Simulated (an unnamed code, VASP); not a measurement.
## One calculation of Ti3Al, two programs

```xyz
8
Lattice="5.7680 0.0000 0.0000 -2.8840 4.9953 0.0000 0.0000 0.0000 4.6424" Properties=species:S:1:pos:R:3 pbc="T T T"
Ti    2.8840    3.3011    1.1606
Ti   -1.4168    4.1482    3.4818
Ti    1.4672    0.8471    1.1606
Ti    0.0000    1.6942    3.4818
Ti    4.3008    0.8471    1.1606
Ti    1.4168    4.1482    3.4818
Al    0.0000    3.3302    1.1606
Al    2.8840    1.6651    3.4818
```

Alike in both runs: functional LDA; k mesh 9 × 9 × 8; occupations gaussian, width 0.1 eV; no spin polarisation.

The unnamed code relaxed the structure, and its values are those at the end. VASP's run is a single point on that final structure, the one shown.

```csv
,VASP,unnamed code
version,VASP 6.6.1,unnamed code
potentials or method,"VASP PAW LDA potentials, release 64 (Ti_sv, Al)","scalar-relativistic, plane waves, PAW"
plane-wave cutoff (eV),500,420
valence electrons in the cell,78,78
```

|  | VASP | unnamed code | unnamed code less VASP |
| --- | --- | --- | --- |
| gap on the k mesh at the Fermi level (eV) | none | none | - |
| pressure (GPa) | -7.8 | -7.9 | -0.08 |

The unnamed code warns that its potentials were made for another functional, while VASP's fit it. LDA's correlation is that of Perdew and Zunger in VASP and of Perdew and Wang (1992) in the unnamed code. A gap of «none» marks a metal or a gap that the smearing closes. The unnamed code's warnings: stress scf threshold loose.

Time and hardware:

- unnamed code: 11 s of wall time on 8 threads of an Intel Xeon Platinum 8488C (Sapphire Rapids), started by `dft run input.yaml --threads 8 --pin off --max-ram 24576MiB --backend cpu --events-out ev --progress --plain --runs-dir out`.

Each run was timed once on a host shared with other jobs, which can slow it. The unnamed code's time covers its whole relaxation, of 4 steps. The unnamed code was a development build. These times show the scale of the cost.
